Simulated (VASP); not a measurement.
A run of VASP 6.6.1:

File INCAR:

```
PREC     = Accurate       # precision mode
ENCUT    = 400            # plane-wave cutoff, eV
EDIFF    = 1E-6           # SCF threshold, eV
ISMEAR   = 0              # smearing method
SIGMA    = 0.04           # smearing width, eV
LREAL    = False          # projectors in reciprocal space
LASPH    = True           # aspherical terms in the spheres
NELM     = 120            # most SCF steps
ALGO     = Normal         # electronic algorithm
ISIF     = 2              # what is computed and relaxed
LWAVE    = False          # write WAVECAR
LCHARG   = False          # write CHGCAR
LDIPOL   = True         
IDIPOL   = 3            
DIPOL    = 0.5 0.5 0.304
GGA      = PE             # functional
NBANDS   = 12             # bands
GGA_COMPAT= False        
NELMDL   = -8
```

File KPOINTS:

```
Automatic mesh
0
Gamma
  12 12 1
```

POSCAR

```
Sb
1.0
    4.1106275532      0.0000000000      0.0000000000
   -2.0553137766      3.5599078865      0.0000000000
    0.0000000000      0.0000000000     27.0000000000
Sb
2
Direct
    0.3333333333      0.6666666667      0.2736531361
    0.6666666667      0.3333333333      0.3343104355
```

Potentials or basis: VASP PAW PBE potentials, release 64 (Sb).

The run is started by

```sh
$ cat potpaw_PBE.64/Sb/POTCAR > POTCAR
$ mpirun -np 1 vasp_std > vasp.out
```

Hardware: 1 thread of Intel(R) Xeon(R) Platinum 8488C (Sapphire Rapids), on a shared host.

Problem. How long does it take, and how much memory?

Solution. Run time: 82 s on 1 thread of Intel(R) Xeon(R) Platinum 8488C (Sapphire Rapids), on a shared host, peak memory 0.35 GiB. Counts: scf iterations 22, k points 19.
